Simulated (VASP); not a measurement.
Zn2CdSeS2: single point with PBE

Zn2CdSeS2:

```
CELL_PARAMETERS angstrom
4.42915 0.00000 0.00000
-2.21457 3.83575 0.00000
0.00000 0.00000 8.64397
ATOMIC_POSITIONS crystal
Zn 0.66667 0.33333 0.18172
Zn 0.66667 0.33333 0.81828
Cd 0.66667 0.33333 0.50000
Se 0.00000 0.00000 0.00000
S 0.33333 0.66667 0.00000
S 0.33333 0.66667 0.50000
```

The cell was generated, and may not be a known phase.

```json
{"Program": "VASP 6.6.1", "Task": "single point", "Functional": "PBE", "Potentials or basis": "VASP PAW PBE potentials, release 64 (Zn, Cd, Se, S)", "Cutoff": "500 eV", "k mesh": "4 × 4 × 2", "Occupations": "gaussian, width 0.15 eV", "Spin": "no spin polarisation"}
```

```yaml
Pressure: 0.2 GPa
Largest_force: 0.076 eV/Å
Band_gap_on_the_k_mesh: zero (bands 27 and 28 overlap by 0.96 eV)
```

Forces on the atoms (eV/Å):
```
Zn   0.000  0.000 -0.076
Zn   0.000  0.000  0.076
Cd   0.000  0.000  0.000
Se   0.000  0.000  0.000
S    0.000  0.000  0.000
S    0.000  0.000  0.000
```

Stress tensor (GPa, compression positive):
```
 0.58  0.00  0.00
 0.00  0.58  0.00
 0.00  0.00 -0.59
```

Levels at points of the mesh, in eV from the Fermi level:
```
           k point  band 23  band 24  band 25  band 26  band 27  band 28  band 29  band 30  band 31  band 32
(0.00, 0.00, 0.00)    -2.49    -1.55    -1.55    -1.25    -1.25    -0.16     0.20     1.11     3.58     5.03
(0.50, 0.00, 0.00)    -3.16    -2.51    -1.44    -0.54     0.08     0.79     1.96     1.99     3.35     3.50
(0.00, 0.00, 0.50)    -1.48    -1.48    -1.31    -1.31    -1.18    -0.89    -0.08     2.30     2.96     4.49
(0.50, 0.00, 0.50)    -2.52    -2.50    -1.90    -0.56    -0.05     0.65     1.96     2.50     2.87     3.56
```

Run time: 39 s on 1 thread of Intel Xeon 8481C, with other jobs on the host, peak memory 0.26 GiB.

Caveat: the k points lie up to 0.41 Å⁻¹ apart, too coarse for converged energies and pressures of a metal.
